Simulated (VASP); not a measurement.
Runs of VASP 6.6.1 on Co. The structure is that of space group P6_3/mmc (No. 194), or close to it. The cells are those of the table. 

```csv
task,level,potentials or basis,fixed moment (μB),cell,k mesh,cutoff (eV),smearing,grid for exact exchange (PRECFOCK),share of exact exchange,screening parameter,gap on the mesh (eV),pressure (GPa),moment (μB)
single point,PBE,"VASP PAW PBE potentials, release 64 (Co_sv)",-,"a = 2.472, b = 2.472, c = 4.021 Å, angles 90.0, 90.0, 120.0°, 2 atoms",12 × 12 × 7,690,gaussian 0.024 eV,-,-,-,none,3.3,(b)
single point,PBE,"VASP PAW PBE potentials, release 64 (Co_sv)",-,"a = 2.497, b = 2.497, c = 4.027 Å, angles 90.0, 90.0, 120.0°, 2 atoms",12 × 12 × 7,690,fermi-dirac 0.05 eV,-,-,-,none,-1.6,3.25
single point,PBE,"VASP PAW PBE potentials, release 64 (Co_sv)",1.0,"a = 2.472, b = 2.472, c = 4.021 Å, angles 90.0, 90.0, 120.0°, 2 atoms",10 × 10 × 6,690,fermi-dirac 0.05 eV,-,-,-,-,-7.3,1.00
relaxation of cell and atoms,RPBE+D3(BJ),"VASP PAW PBE potentials, release 64 (Co)",-,"relaxed from a = 2.472, b = 2.472, c = 4.021 Å, angles 90.0, 90.0, 120.0°, 2 atoms",12 × 12 × 7,600,fermi-dirac 0.05 eV,-,-,-,none,0.0,3.00
single point,PBEsol,"VASP PAW PBE potentials, release 64 (Co_sv)",-,"a = 2.400, b = 2.400, c = 3.876 Å, angles 90.0, 90.0, 120.0°, 2 atoms",12 × 12 × 7,690,fermi-dirac 0.05 eV,-,-,-,none,18.5,2.99
single point,HSE06,"VASP PAW PBE potentials, release 64 (Co)",-,"a = 2.520, b = 2.520, c = 4.100 Å, angles 90.0, 90.0, 120.0°, 2 atoms",6 × 6 × 4,520,fermi-dirac 0.05 eV,Normal,0.25,0.2079 1/Å,none,-4.1,(a)
single point,B3LYP5,"VASP PAW PBE potentials, release 64 (Co_sv)",-,"a = 2.488, b = 2.488, c = 4.048 Å, angles 90.0, 90.0, 120.0°, 2 atoms",6 × 6 × 4,510,fermi-dirac 0.05 eV,Normal,0.2,-,none,1.1,(c)
single point,PBE,"VASP PAW PBE potentials, release 64 (Co_sv)",-,"a = 2.472, b = 2.472, c = 4.021 Å, angles 90.0, 90.0, 120.0°, 2 atoms",12 × 12 × 7,690,gaussian 0.013 eV,-,-,-,none,3.4,3.22
```

Alike in all rows: spin collinear, ferromagnetic start.

Problem. Estimate the missing entries.

Solution. (a) 4.05; (b) 3.21; (c) 3.53.

Caveats: some runs use coarse meshes; the PAW data sets were made with another functional, which shifts forces and pressure a little (at least some runs); the cell stands under pressure (at least some runs); the cell stands under tension (at least some runs); the total moment is fixed, so each spin has its own Fermi level and the state may be an excited one (at least some runs); the dispersion term is far too large for a dense solid, which distorts pressure and volume (at least some runs).

A gap of «none» marks levels without a gap at the run's occupations.

The runs don't all hold the same shells in valence.

Wall-clock times with 2 atoms in the input: PBEsol single point, 1.8 min; PBE single point (4 runs), 91 s to 2.8 min each; RPBE+D3(BJ) cell relaxation, 10 min; HSE06 single point, 2.8 h; B3LYP5 single point, 3.3 h. They ran on one MPI rank of various AMD EPYC and Intel Xeon processors. Launch command: `mpirun -np 1 vasp_std > vasp.out`. The times give a sense of scale, and aren't a controlled comparison. The hosts were shared with other jobs.
